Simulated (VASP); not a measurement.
A run of VASP 6.6.1 is set up as follows.

INCAR

```
  PREC = Accurate
  ENCUT = 600
  EDIFF = 1E-6
  ISMEAR = 0
  SIGMA = 0.2
  LREAL = False
  LASPH = True
  NELM = 120
  ALGO = Normal
  ISIF = 2
  LWAVE = False
  LCHARG = False
  GGA = PE
  NBANDS = 23
  GGA_COMPAT = False
```

The input KPOINTS:

```
regular mesh
0
Gamma
  4 4 4
```

File POSCAR:

```
Si6C
1.0
    0.0000000000      3.6641972488      3.6641972488
    3.6641972488      0.0000000000      3.6641972488
    3.6641972488      3.6641972488      0.0000000000
Si C
6 1
Direct
   -0.0000141833      0.5000141833      0.5000141833
    0.5000141833     -0.0000141833     -0.0000141833
    0.5000141833     -0.0000141833      0.5000141833
   -0.0000141833      0.5000141833     -0.0000141833
    0.5000141833      0.5000141833     -0.0000141833
   -0.0000141833     -0.0000141833      0.5000141833
    0.5000000000      0.5000000000      0.5000000000
```

Potentials or basis: VASP PAW PBE potentials, release 64 (Si, C).

Launch:

```sh
$ cat potpaw_PBE.64/Si/POTCAR potpaw_PBE.64/C/POTCAR > POTCAR
$ mpirun -np 1 vasp_std > vasp.out
```

Task: What does it give for the band gap on the k mesh?

Result: Zero (bands 14 and 15 overlap by 0.12 eV).

Task: What does it give for the pressure?

Result: 0.4 GPa.

Caveat: the k points lie up to 0.37 Å⁻¹ apart; semilocal functionals underestimate gaps, and a narrow one can read as zero.

Timing: the PBE single point behind this (7 atoms in its input) took 50 s on one MPI rank of Intel Xeon (Emerald Rapids). The host was shared with other jobs, which can slow a run.
